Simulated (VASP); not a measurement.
Set up this calculation in VASP 6.6.1, as the native input.

```yaml
Task: relaxation of cell and atoms
Functional: PBE
Potentials_or_basis: VASP PAW PBE potentials, release 64 (K_sv, Ta_pv, O)
Cutoff: 600 eV
k_mesh: 5 × 5 × 5
Occupations: fermi-dirac, width 0.05 eV
Spin: no spin polarisation
Dipole_correction: no
Further_INCAR_settings: ALGO = Normal; EDIFF = 1e-07; IBRION = 2; EDIFFG = -0.03; NSW = 80; ISIF = 3
```

The structure of KTaO3 lies in POSCAR:

```
KTaO3
1.0
    3.9883000000      0.0000000000      0.0000000000
    0.0000000000      3.9883000000      0.0000000000
    0.0000000000      0.0000000000      3.9883000000
K Ta O
1 1 3
Direct
    0.5000000000      0.5000000000      0.5000000000
    0.0000000000      0.0000000000      0.0000000000
    0.5000000000      0.0000000000      0.0000000000
    0.0000000000      0.5000000000      0.0000000000
    0.0000000000      0.0000000000      0.5000000000
```

These files were run (other wordings do the same):

INCAR

```
SYSTEM = KTaO3
ALGO = Normal ; EDIFF = 1E-7
EDIFFG = -0.03 ; ENCUT = 600
GGA = PE ; GGA_COMPAT = .False.
IBRION = 2 ; ISIF = 3
ISMEAR = -1 ; LASPH = .True.
LCHARG = .False. ; LREAL = .False.
LWAVE = .False. ; NELM = 120
NELMIN = 4 ; NSW = 80
PREC = Accurate ; SIGMA = 0.05
```

KPOINTS

```
k-points
0
Gamma
  5 5 5
  0 0 0
```

Potentials or basis: VASP PAW PBE potentials, release 64 (K_sv, Ta_pv, O).

The run is started by

```bash
$ cat potpaw_PBE.64/K_sv/POTCAR potpaw_PBE.64/Ta_pv/POTCAR potpaw_PBE.64/O/POTCAR > POTCAR
$ mpirun -np 1 vasp_std > vasp.out
```

It gave:

* Relaxed volume: 13.07 Å³/atom
* Relaxed cell: a = 4.028 Å, b = 4.028 Å, c = 4.028 Å, α = 90.00°, β = 90.00°, γ = 90.00°
* Space group after relaxing (to 0.1 Å): Pm-3m (No. 221)
* Energy gained by relaxing: 6.8 meV/atom
* Ionic steps: 3
* Pressure after relaxing: 0.0 GPa
* Band gap on the k mesh: 2.21 eV (least direct gap 2.74 eV)

Caveat: spin-orbit coupling is left out, which moves the levels of the heavy elements; an odd mesh through Γ misses points on the zone boundary, where band edges can lie.

Run time: 40 s on 1 thread of Intel Xeon 8481C (shared host), peak memory 0.2 GiB.
